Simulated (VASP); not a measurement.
Write the native input for VASP 6.6.1 that does the following.

- Task: relaxation of cell and atoms
- Functional: PBE
- Dispersion: D3(BJ)
- Potentials or basis: VASP PAW PBE potentials, release 64 (Se, Sn_d)
- Cutoff: 500 eV
- k mesh: 5 × 5 × 5
- Occupations: gaussian, width 0.05 eV
- Spin: no spin polarisation
- Dipole correction: no
- Further INCAR settings: ALGO = Normal; EDIFF = 1e-07; IBRION = 2; EDIFFG = -0.02; NSW = 80; ISIF = 3

The structure of Sn3Se lies in POSCAR:

```
Sn3Se
1.0
    4.5500000000      0.0000000000      0.0000000000
    0.0000000000      4.5500000000      0.0000000000
    0.0000000000      0.0000000000      4.5500000000
Se Sn
1 3
Direct
    0.0000000000      0.0000000000      0.0000000000
    0.0000000000      0.5000000000      0.5000000000
    0.5000000000      0.0000000000      0.5000000000
    0.5000000000      0.5000000000      0.0000000000
```

One way to write it, as run:

INCAR

```
PREC = Accurate
ENCUT = 500
EDIFF = 1E-7
ISMEAR = 0
SIGMA = 0.05
LREAL = F
LASPH = T
NELM = 120
ALGO = Normal
ISIF = 3
LWAVE = F
LCHARG = F
GGA = PE
IVDW = 12
IBRION = 2
NSW = 80
EDIFFG = -0.02
GGA_COMPAT = F
NELMIN = 4
```

KPOINTS

```
Automatic mesh
0
Gamma
  5 5 5
```

Potentials or basis: VASP PAW PBE potentials, release 64 (Se, Sn_d).

Launch:

```bash
$ cat potpaw_PBE.64/Se/POTCAR potpaw_PBE.64/Sn_d/POTCAR > POTCAR
$ mpirun -np 1 vasp_std > vasp.out
```

Results of the run:

```json
{
 "Relaxed volume": "25.82 Å³/atom",
 "Relaxed cell": "a = 4.692 Å, b = 4.692 Å, c = 4.692 Å, α = 90.00°, β = 90.00°, γ = 90.00°",
 "Space group after relaxing (to 0.1 Å)": "Pm-3m (No. 221)",
 "Energy gained by relaxing": "37.6 meV/atom",
 "Ionic steps": "3",
 "Pressure after relaxing": "0.1 GPa",
 "Band gap on the k mesh": "zero (bands 24 and 25 overlap by 1.57 eV)",
 "Dispersion energy per atom": "-0.389 eV"
}
```

Caveat: spin-orbit coupling is left out, which moves the levels of the heavy elements.

Run time: 64 s on 1 thread of Intel(R) Xeon(R) Processor (Emerald Rapids), on a shared host, peak memory 0.22 GiB.
